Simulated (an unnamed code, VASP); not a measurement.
## Two plane-wave programs on SrO

```
Sr O
1.0
     3.94125    0.00000    0.00000
    -1.97062    3.41322    0.00000
     0.00000    0.00000    7.25772
Sr O
2 2
Direct
  0.00000 0.00000 0.80649
  0.00000 0.00000 0.19351
  0.33333 0.66667 0.00000
  0.66667 0.33333 0.00000
```

Alike in both runs: functional PBE; k mesh 6 × 6 × 2; occupations gaussian, width 0.1 eV; no spin polarisation.

The unnamed code relaxed the structure, and its values are those at the end. VASP's run is a single point on that final structure, the one shown.

|  | VASP | unnamed code |
| --- | --- | --- |
| version | VASP 6.6.1 | unnamed code |
| potentials or method | VASP PAW PBE potentials, release 64 (Sr_sv, O_h) | scalar-relativistic, plane waves, PAW |
| plane-wave cutoff (eV) | 1340 | 420 |
| valence electrons in the cell | 32 | 32 |

```tsv
	VASP	unnamed code	unnamed code less VASP
gap on the k mesh at the Fermi level (eV)	none	none	-
pressure (GPa)	0.2	-0.1	-0.28
rms of the force components (eV/Å)	0.022	0.014	-0.0085
```

A gap of «none» marks a metal or a gap that the smearing closes. The functional is the same, so the differences come from potentials, cutoffs and numerics.

The k mesh is coarse, so the values compare programs but aren't converged.

Run times:

|  | unnamed code | VASP |
| --- | --- | --- |
| wall time | 17 s | not given |
| run on | 1 thread | 1 core |
| processor | Arm Neoverse V1 | Intel Xeon Platinum 8375C (Ice Lake) |
| launch command | `dft run input.yaml --threads 1 --pin off --max-ram 2048MiB --backend cpu --events-out ev --progress --plain --runs-dir out` | `mpirun -np 1 vasp_std > vasp.out` |

Each run was timed once on a shared host, so it is rough. The unnamed code's time covers its whole relaxation, of 10 steps. The unnamed code was a development build.
